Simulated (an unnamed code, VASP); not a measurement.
TaN: VASP beside the unnamed code

```
Ta N
1.0
     0.00000    0.00000    2.87073
     2.92399    0.00000    0.00000
     0.00000    5.06450    0.00000
Ta N
2 2
Direct
  0.51742 0.00000 0.33333
  0.48258 0.50000 0.83333
  0.00637 0.50000 0.50000
  0.99363 0.00000 0.00000
```

Change from the starting cell: mode 5 (180.6 1/cm) frozen in, largest displacement +0.050 Å.

Alike in both runs: task single point; functional PBEsol; k mesh 20 × 20 × 12; occupations gaussian, width 0.15 eV; no spin polarisation.

|  | VASP | unnamed code |
| --- | --- | --- |
| version | VASP 6.6.1 | unnamed code |
| potentials or method | VASP PAW PBE potentials, release 64 (Ta_pv, N) | scalar-relativistic, plane waves, PAW |
| plane-wave cutoff (eV) | 520 | 420 |
| valence electrons in the cell | 32 | 36 |

|  | VASP | unnamed code | unnamed code less VASP |
| --- | --- | --- | --- |
| gap on the k mesh at the Fermi level (eV) | none | none | - |
| pressure (GPa) | 1.4 | 0.6 | -0.86 |
| traceless stress, the component that is largest in VASP (GPa) | -0.40 | -0.33 | +0.070 |
| rms of the force components (eV/Å) | 0.444 | 0.442 | -0.0018 |

VASP's potentials were made for PBE, not for PBEsol. Atom by atom the forces differ by 0.002 eV/Å (rms over components). A gap of «none» marks a metal or a gap that the smearing closes. With one functional, cell and mesh, what is left measures potentials, basis and numerics. VASP's potentials hold 32 valence electrons a cell and the unnamed code's 36, so a difference there can come from the potentials and not from the codes.

Spin-orbit coupling is off throughout.

Run times:

- unnamed code: 28 s of wall time on 2 threads of an AMD EPYC 7R43 (Zen 3), started by `dft run input.yaml --threads 2 --pin off --max-ram 5120MiB --backend cpu --events-out ev --progress --plain --runs-dir out`.

Each time is that of a single run on a host shared with other jobs, which can slow it. A run may also have computed things that aren't shown. The unnamed code was a development build.
